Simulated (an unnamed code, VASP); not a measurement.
## Two plane-wave programs on BaTiO3

```
Ba O Ti
1.0
     4.10635    0.00000    0.00000
     0.00000    4.10635    0.00000
     0.00000    0.00000    3.88549
Ba O Ti
1 3 1
Cartesian
  0.0000 0.0000 0.0000
  2.0532 2.0532 0.0000
  0.0000 2.0532 1.9427
  2.0532 0.0000 1.9427
  2.0532 2.0532 1.9427
```

Alike in both runs: task single point; functional PBEsol; k mesh 8 × 8 × 8; occupations gaussian, width 0.02 eV; no spin polarisation.

```csv
,VASP,unnamed code
version,VASP 6.6.1,unnamed code
potentials or method,"VASP PAW PBE potentials, release 64 (Ba_sv, O, Ti_sv)","scalar-relativistic, plane waves, PAW"
plane-wave cutoff (eV),600,420
valence electrons in the cell,40,40
```

|  | VASP | unnamed code | unnamed code less VASP |
| --- | --- | --- | --- |
| gap on the k mesh at the Fermi level (eV) | 1.54 | 1.61 | +0.065 |
| least direct gap on the mesh (eV) | 1.71 | 1.75 | +0.032 |
| pressure (GPa) | -5.2 | -6.8 | -1.53 |

VASP's potentials were made for PBE, not for PBEsol, and the unnamed code warns of the same on its side.

Spin-orbit coupling is off throughout.

How long it took:

- unnamed code: 1.1 s of wall time on 6 threads of an AMD EPYC 9R45 (Zen 5), started by `dft run input.yaml --threads 6 --pin off --max-ram 17408MiB --backend cpu --events-out ev --progress --plain --runs-dir out`.

Each run was timed once on a host shared with other jobs, which can slow it. A time includes anything else that the run computed. The unnamed code was a development build. These times show the scale of the cost.
